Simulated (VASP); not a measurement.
# HfSi2B2 (P-6m2) in VASP: further runs

The runs below take HfSi2B2 through single point, relaxation of cell and atoms, with PBE.

Program: VASP 6.6.1. These are calculated values, not measurements. Logs are shortened: lines on timing, memory, paths and dates and some standing lists are left out, and cuts for length are marked.

**1. The cell of the first run**

It takes space group P-6m2 (No. 187, hexagonal). Conventional cell: a = 4.322 Å, b = 4.322 Å, c = 4.651 Å, α = 90.00°, β = 90.00°, γ = 120.00°. Hf (site symmetry -6m2) has 9 Si at 2.50 to 3.41 Å and 6 B at 2.91 Å within 3.5 Å. Within 3.1 Å of Si (site symmetry -6m2) lie 2 Si at 2.33 Å and 3 Hf at 2.50 Å and 6 B at 2.91 Å. Within 3.1 Å of Si (site symmetry -6m2) lie 2 Si at 2.33 Å and 6 B at 2.63 Å. Within 2.2 Å of B (site symmetry 3m) lie 1 B at 1.66 Å.

The cell was generated, and may not be a known phase.

**2. Single point, PBE**

File INCAR:

```
  PREC = Accurate
  ENCUT = 520
  EDIFF = 1E-6
  ISMEAR = 0
  SIGMA = 0.1
  LREAL = False
  LASPH = True
  NELM = 80
  ALGO = Normal
  ISIF = 2
  LWAVE = False
  LCHARG = True
  GGA = PE
  LELF = True
  LVHAR = True
  NBANDS = 20
```

File KPOINTS:

```
regular mesh
0
Gamma
  6 6 4
```

File POSCAR:

```
HfSi2B2
1.0
    4.3222103168     -0.0000000026      0.0000000000
   -2.1611051561      3.7431439361      0.0000000000
    0.0000000000      0.0000000000      4.6511206152
Hf Si B
1 2 2
Direct
    0.0000000000      0.0000000000      0.0000000000
    0.6666666667      0.3333333333      0.0000000000
    0.6666666667      0.3333333333      0.5000000000
    0.3333333333      0.6666666667      0.3212344924
    0.3333333333      0.6666666667      0.6787655076
```

Potentials or basis: VASP PAW PBE potentials, release 64 (Hf_pv, Si, B).

Run with:

```sh
$ cat potpaw_PBE.64/Hf_pv/POTCAR potpaw_PBE.64/Si/POTCAR potpaw_PBE.64/B/POTCAR > POTCAR
$ mpirun -np 1 vasp_std > vasp.out
```

OUTCAR:

```text
PREC = Accurate
   ENCUT = 520
   EDIFF = 1E-6
   ISMEAR = 0
   LREAL = False
   LASPH = True
   NELM = 80
   ISIF = 2
   GGA = PE

 ion  position               nearest neighbor table
   1  0.000  0.000  0.000-   2 2.50   2 2.50   2 2.50   5 2.91   4 2.91   4 2.91   5 2.91   4 2.91
                             5 2.91   3 3.41   3 3.41   3 3.41   3 3.41   3 3.41   3 3.41
   2  0.667  0.333  0.000-   3 2.33   3 2.33   1 2.50   1 2.50   1 2.50
   3  0.667  0.333  0.500-   2 2.33   2 2.33   4 2.63   5 2.63   4 2.63   5 2.63   5 2.63   4 2.63
                             1 3.41   1 3.41   1 3.41   1 3.41   1 3.41   1 3.41
   4  0.333  0.667  0.321-   5 1.66   3 2.63   3 2.63   3 2.63   1 2.91   1 2.91   1 2.91
   5  0.333  0.667  0.679-   4 1.66   3 2.63   3 2.63   3 2.63   1 2.91   1 2.91   1 2.91

  LATTYP: Found a hexagonal cell.
 ALAT       =     4.3222103168
 C/A-ratio  =     1.0760977080

  Lattice vectors:

 A1 = (   4.3222103168,  -0.0000000026,   0.0000000000)
 A2 = (  -2.1611051561,   3.7431439361,   0.0000000000)
 A3 = (   0.0000000000,   0.0000000000,   4.6511206152)

Analysis of symmetry for initial positions (statically):
=====================================================================
 Subroutine PRICEL returns:
 Original cell was already a primitive cell.

 Routine SETGRP: Setting up the symmetry group for a
 hexagonal supercell.

 Subroutine GETGRP returns: Found 12 space group operations
 (whereof 12 operations were pure point group operations)
 out of a pool of 24 trial point group operations.

The static configuration has the point symmetry D_3h.

Analysis of symmetry for dynamics (positions and initial velocities):
=====================================================================
 Subroutine PRICEL returns:
 Original cell was already a primitive cell.

 Routine SETGRP: Setting up the symmetry group for a
 hexagonal supercell.

 Subroutine GETGRP returns: Found 12 space group operations
 (whereof 12 operations were pure point group operations)
 out of a pool of 24 trial point group operations.

The dynamic configuration has the point symmetry D_3h.

 Subroutine INISYM returns: Found 12 space group operations
 (whereof 12 operations are pure point group operations),
 and found     1 'primitive' translations

----------------------------------------------------------------------------------------

                                     Primitive cell

  volume of cell :      75.2489

  direct lattice vectors                    reciprocal lattice vectors
     4.322210317 -0.000000003  0.000000000     0.231363105  0.133577551  0.000000000
    -2.161105156  3.743143936  0.000000000     0.000000000  0.267155102  0.000000000
     0.000000000  0.000000000  4.651120615     0.000000000  0.000000000  0.215001950

  length of vectors
     4.322210317  4.322210317  4.651120615     0.267155102  0.267155102  0.215001950

  position of ions in fractional coordinates (direct lattice)
     0.000000000  0.000000000  0.000000000
     0.666666667  0.333333333  0.000000000
     0.666666667  0.333333333  0.500000000
     0.333333333  0.666666667  0.321234492
     0.333333333  0.666666667  0.678765508

  ion indices of the primitive-cell ions
   primitive index   ion index
                 1           1
                 2           2
                 3           3
                 4           4
                 5           5

----------------------------------------------------------------------------------------

 KPOINTS: regular mesh

Automatic generation of k-mesh.
 Grid dimensions read from file:
 generate k-points for:    6    6    4

 Generating k-lattice:

  Cartesian coordinates                     Fractional coordinates (reciprocal lattice)
     0.038560518  0.022262925  0.000000000     0.166666667  0.000000000  0.000000000
     0.000000000  0.044525850  0.000000000    -0.000000000  0.166666667  0.000000000
     0.000000000  0.000000000  0.053750487     0.000000000  0.000000000  0.250000000

  Length of vectors
     0.044525850  0.044525850  0.053750487

  Shift w.r.t. Gamma in fractional coordinates (k-lattice)
     0.000000000  0.000000000  0.000000000

 Subroutine IBZKPT returns following result:
 ===========================================

 Found     21 irreducible k-points:

 Following reciprocal coordinates:
            Coordinates               Weight
  0.000000  0.000000  0.000000      1.000000
  0.166667  0.000000  0.000000      6.000000
  0.333333 -0.000000  0.000000      6.000000
  0.500000 -0.000000  0.000000      3.000000
  0.166667  0.166667  0.000000      6.000000
  0.333333  0.166667  0.000000     12.000000
[... 13 lines left out ...]
  0.333333  0.166667  0.500000     12.000000
  0.333333  0.333333  0.500000      2.000000
   k-points           NKPTS =     21   k-points in BZ     NKDIM =     21   number of bands    NBANDS=     20
   number of dos      NEDOS =    301   number of ions     NIONS =      5
   total plane-waves  NPLWV =  36864
   dimension x,y,z NGX =    32 NGY =   32 NGZ =   36
   dimension x,y,z NGXF=    64 NGYF=   64 NGZF=   72
   ions per type =               1   2   2
   NGX,Y,Z   is equivalent  to a cutoff of  12.31, 12.31, 12.87 a.u.
   NGXF,Y,Z  is equivalent  to a cutoff of  24.62, 24.62, 25.74 a.u.
 SYSTEM =  unknown system
   PREC   = accura    normal or accurate (medium, high low for compatibility)
   ISTART =      0    job   : 0-new  1-cont  2-samecut
   ICHARG =      2    charge: 1-file 2-atom 10-const
   ISPIN  =      1    spin polarized calculation?
   LNONCOLLINEAR =      F non collinear calculations
   LSORBIT =      F    spin-orbit coupling
   LASPH  =      T    aspherical Exc in radial PAW
   ENCUT  =  520.0 eV  38.22 Ry    6.18 a.u.   8.04  8.04  8.65*2*pi/ulx,y,z
   NELM   =     80;   NELMIN=  2; NELMDL= -5     # of ELM steps
   EDIFF  = 0.1E-05   stopping-criterion for ELM
   LREAL  =      F    real-space projection
   EDIFFG = 0.1E-04   stopping-criterion for IOM
   NSW    =      0    number of steps for IOM
   IBRION =     -1    ionic relax: 0-MD 1-quasi-New 2-CG
   NFREE  =      0    steps in history (QN), initial steepest desc. (CG)
   ISIF   =      2    stress and relaxation
   ISYM   =      2    0-nonsym 1-usesym 2-fastsym
   POTIM  = 0.5000    time-step for ionic-motion
   TEBEG  =    0.0;   TEEND  =   0.0 temperature during run
   PSTRESS=    0.0 pullay stress
   NELECT =      24.0000    total number of electrons
   NUPDOWN=      -1.0000    fix difference up-down
   EMIN   =  10.00;   EMAX   =-10.00  energy-range for DOS
   EFERMI =   0.00;   METHOD = LEGACY
   ISMEAR =     0;   SIGMA  =   0.10  broadening in eV -4-tet -1-fermi 0-gaus
   EFERMI_NEDOS =   21; number of points for ismear=-14 and -15
   IALGO  =     38    algorithm
   IMIX   =      4    mixing-type and parameters
     AMIX     =   0.40;   BMIX     =  1.00
     AMIX_MAG =   1.60;   BMIX_MAG =  1.00
  volume/ion in A,a.u.               =      15.05       101.56
  Fermi-wavevector in a.u.,A,eV,Ry     =   1.118524  2.113704 17.022188  1.251096
  Thomas-Fermi vector in A             =   2.255156
   LORBIT       =      0    0 simple, 1 ext, 2 COOP (PROOUT), +10 PAW based schemes
   GGA     = PE    functional components
   LHFCALC =     F    Hartree Fock is set to
   AEXX    =    0.0000 exact exchange contribution
   IVDW    =     0    specifies the selected vdW correction
   LEPSILON=     F    determine dielectric tensor
   LRPA    =     F    only Hartree local field effects (RPA)
 non-spin polarized calculation
 Gauss-broadening in eV      SIGMA  =   0.10
  energy-cutoff  :      520.00
  volume of cell :       75.25
 maximum number of plane-waves:      2046
   NGX = 17   NGY = 17   NGZ = 17

 number of electron      24.0000001 magnetization

 Free energy of the ion-electron system (eV)
  ---------------------------------------------------
  ext. energy  EPLUGINS =         0.00000000
  ---------------------------------------------------
  free energy    TOTEN  =       -28.61481666 eV

  energy without entropy =      -28.59605213  energy(sigma->0) =      -28.60543440

 E-fermi :   6.2461     XC(G=0): -10.7271

 val. band max:        6.2438480705   @ k =   0.5000  -0.0000   0.5000
 cond. band min:       6.2787386691   @ k =   0.1667   0.0000   0.0000
 fundamental gap:      0.0348905987
 Fermi energy:         6.2461298704

 k-point     1 :       0.0000    0.0000    0.0000
  band No.  band energies     occupation
      1     -24.9591      2.00000
      2     -24.6857      2.00000
      3     -24.6857      2.00000
      4      -6.2306      2.00000
      5      -0.8990      2.00000
      6       0.3044      2.00000
[... 12 lines left out ...]
     19       8.8521      0.00000
     20       8.8521      0.00000

 k-point     2 :       0.1667    0.0000    0.0000
  band No.  band energies     occupation
      1     -24.9582      2.00000
      2     -24.6948      2.00000
      3     -24.6877      2.00000
      4      -5.9619      2.00000
      5      -1.1476      2.00000
      6       0.3843      2.00000
[... 12 lines left out ...]
     19       9.8995      0.00000
     20      10.4193      0.00000

 k-point     3 :       0.3333   -0.0000    0.0000
  band No.  band energies     occupation
      1     -24.9564      2.00000
      2     -24.7130      2.00000
      3     -24.6918      2.00000
      4      -5.2291      2.00000
      5      -2.2636      2.00000
      6       0.6016      2.00000
[... 12 lines left out ...]
     19      11.1803      0.00000
     20      11.5436      0.00000

 k-point     4 :       0.5000   -0.0000    0.0000
  band No.  band energies     occupation
      1     -24.9556      2.00000
      2     -24.7220      2.00000
      3     -24.6939      2.00000
      4      -4.5478      2.00000
      5      -3.1518      2.00000
      6       0.7596      2.00000
[... 12 lines left out ...]
     19      10.9671      0.00000
     20      11.5612      0.00000

 k-point     5 :       0.1667    0.1667    0.0000
  band No.  band energies     occupation
      1     -24.9569      2.00000
      2     -24.7068      2.00000
      3     -24.6925      2.00000
      4      -5.4583      2.00000
      5      -1.8570      2.00000
      6       0.5456      2.00000
[... 12 lines left out ...]
     19      11.2473      0.00000
     20      11.5875      0.00000

 k-point     6 :       0.3333    0.1667    0.0000
  band No.  band energies     occupation
      1     -24.9555      2.00000
      2     -24.7176      2.00000
      3     -24.6983      2.00000
      4      -4.6456      2.00000
      5      -2.8678      2.00000
      6       0.6152      2.00000
[... 12 lines left out ...]
     19      10.7881      0.00000
     20      11.7733      0.00000

 k-point     7 :       0.3333    0.3333    0.0000
  band No.  band energies     occupation
      1     -24.9551      2.00000
      2     -24.7143      2.00000
      3     -24.7071      2.00000
      4      -4.2139      2.00000
      5      -3.1708      2.00000
      6      -0.0631      2.00000
[... 12 lines left out ...]
     19       9.9954      0.00000
     20      12.3676      0.00000
[... 208 lines left out ...]
 k-point    17 :       0.3333   -0.0000    0.5000
  band No.  band energies     occupation
      1     -24.9618      2.00000
      2     -24.7122      2.00000
      3     -24.6913      2.00000
      4      -4.1544      2.00000
      5      -3.2408      2.00000
      6      -1.1602      2.00000
[... 12 lines left out ...]
     19      10.6437      0.00000
     20      11.1778      0.00000

 k-point    18 :       0.5000   -0.0000    0.5000
  band No.  band energies     occupation
      1     -24.9608      2.00000
      2     -24.7211      2.00000
      3     -24.6933      2.00000
      4      -3.6511      2.00000
      5      -2.6929      2.00000
      6      -2.0491      2.00000
[... 12 lines left out ...]
     19      11.0992      0.00000
     20      11.1986      0.00000

 k-point    19 :       0.1667    0.1667    0.5000
  band No.  band energies     occupation
      1     -24.9623      2.00000
      2     -24.7061      2.00000
      3     -24.6919      2.00000
      4      -4.3234      2.00000
      5      -3.4619      2.00000
      6      -0.7518      2.00000
[... 12 lines left out ...]
     19      10.6010      0.00000
     20      10.6559      0.00000

 k-point    20 :       0.3333    0.1667    0.5000
  band No.  band energies     occupation
      1     -24.9608      2.00000
      2     -24.7167      2.00000
      3     -24.6977      2.00000
      4      -3.6620      2.00000
      5      -2.7492      2.00000
      6      -2.0004      2.00000
[... 12 lines left out ...]
     19      10.9072      0.00000
     20      11.6166      0.00000

 k-point    21 :       0.3333    0.3333    0.5000
  band No.  band energies     occupation
      1     -24.9603      2.00000
      2     -24.7135      2.00000
      3     -24.7064      2.00000
      4      -2.9377      2.00000
      5      -2.8658      2.00000
      6      -2.4906      2.00000
[... 12 lines left out ...]
     19      11.0997      0.00000
     20      11.6297      0.00000

------------------------ aborting loop because EDIFF is reached ----------------------------------------

  FORCE on cell =-STRESS in cart. coord.  units (eV):
  Direction    XX          YY          ZZ          XY          YZ          ZX
  --------------------------------------------------------------------------------------
  -------------------------------------------------------------------------------------
  Total       -0.0711709     -0.0711709     -0.0433427     -0.0000000      0.0000000     -0.0000000
  in kB       -1.5153494     -1.5153494     -0.9228411     -0.0000000      0.0000000     -0.0000000
  external PRESSURE =      -1.3178466 kB  Pullay stress =       0.0000000 kB

 VOLUME and BASIS-vectors are now :
 -----------------------------------------------------------------------------
  energy-cutoff  :      520.00
  volume of cell :       75.25
      direct lattice vectors                 reciprocal lattice vectors
     4.322210317 -0.000000003  0.000000000     0.231363105  0.133577551  0.000000000
    -2.161105156  3.743143936  0.000000000     0.000000000  0.267155102  0.000000000
     0.000000000  0.000000000  4.651120615     0.000000000  0.000000000  0.215001950

 POSITION                                       TOTAL-FORCE (eV/Angst)
 -----------------------------------------------------------------------------------
      0.00000      0.00000      0.00000         0.000000      0.000000      0.000000
      2.16111      1.24771      0.00000         0.000000     -0.000000      0.000000
      2.16111      1.24771      2.32556        -0.000000      0.000000      0.000000
      0.00000      2.49543      1.49410         0.000000     -0.000000     -0.009307
      0.00000      2.49543      3.15702        -0.000000      0.000000      0.009307
 -----------------------------------------------------------------------------------
    total drift:                                0.000000     -0.000000     -0.000000

  FREE ENERGIE OF THE ION-ELECTRON SYSTEM (eV)
  ---------------------------------------------------
  free  energy   TOTEN  =       -28.6148166572 eV

  energy  without entropy=      -28.5960521329  energy(sigma->0) =      -28.60543440
```

Wall time 44 s (1 thread of Intel Xeon 8259CL, shared host); peak memory 0.2 GiB.

What came out:

| Quantity | Value |
| --- | --- |
| Free energy | -28.6148 eV |
| Pressure | -0.1 GPa |
| Largest force | 0.009 eV/Å |
| Band gap on the k mesh | zero (bands 12 and 13 overlap by 1.28 eV) |

Forces in eV/Å, atoms in the order of the input:
```
Hf   0.000  0.000  0.000
Si   0.000  0.000  0.000
Si   0.000  0.000  0.000
B    0.000  0.000 -0.009
B    0.000  0.000  0.009
```

Caveat: spin-orbit coupling is left out, which moves the levels of the heavy elements.

**3. Single point, PBE**

File INCAR:

```
PREC = Accurate
ENCUT = 520
EDIFF = 1E-6
ISMEAR = 0
SIGMA = 0.1
LREAL = False
LASPH = True
NELM = 100
ALGO = Normal
ISIF = 2
LWAVE = False
LCHARG = False
GGA = PE
NBANDS = 20
```

File KPOINTS:

```
Automatic mesh
0
Gamma
  12 12 8
```

File POSCAR:

```
HfSi2B2
1.0
    4.2977665622      0.0000000000      0.0000000000
   -2.1488832811      3.7219750224      0.0000000000
    0.0000000000      0.0000000000      4.7007185977
Hf Si B
1 2 2
Direct
    0.0000000000      0.0000000000      0.0000000000
    0.6666666667      0.3333333333      0.0000000000
    0.6666666667      0.3333333333      0.5000000000
    0.3333333333      0.6666666667      0.3228093967
    0.3333333333      0.6666666667      0.6771906033
```

Potentials or basis: VASP PAW PBE potentials, release 64 (Hf_pv, Si, B).

Run with:

```sh
$ cat potpaw_PBE.64/Hf_pv/POTCAR potpaw_PBE.64/Si/POTCAR potpaw_PBE.64/B/POTCAR > POTCAR
$ mpirun -np 1 vasp_std > vasp.out
```

Wall time 2.8 min (1 thread of Intel Xeon 8259CL, shared host); peak memory 0.29 GiB.

The run converged. Its results:

| Property | Result |
| --- | --- |
| Free energy | -28.5726 eV |
| Pressure | -0.1 GPa |
| Largest force | 0.008 eV/Å |
| Band gap on the k mesh | zero (bands 12 and 13 overlap by 1.29 eV) |

Forces in eV/Å, atoms in the order of the input:
```
Hf   0.000  0.000  0.000
Si   0.000  0.000  0.000
Si   0.000  0.000  0.000
B    0.000  0.000 -0.008
B    0.000  0.000  0.008
```

Levels at points of the mesh, in eV from the Fermi level:
```tsv
k point	band 10	band 11	band 12	band 13	band 14	band 15
(0.00, 0.00, 0.00)	-0.33	-0.33	-0.32	0.51	0.76	0.76
(0.50, 0.00, 0.00)	-2.82	-2.56	-0.68	-0.15	0.22	3.04
(0.00, 0.00, 0.50)	-2.58	-2.20	-0.72	-0.72	0.02	0.60
(0.50, 0.00, 0.50)	-1.88	-1.55	-0.06	0.79	1.03	2.79
```

Caveat: spin-orbit coupling is left out, which moves the levels of the heavy elements.

(Part 1 of 2 ends here.)

The gap in the log of VASP goes by the Fermi energy; the results here count the filled bands.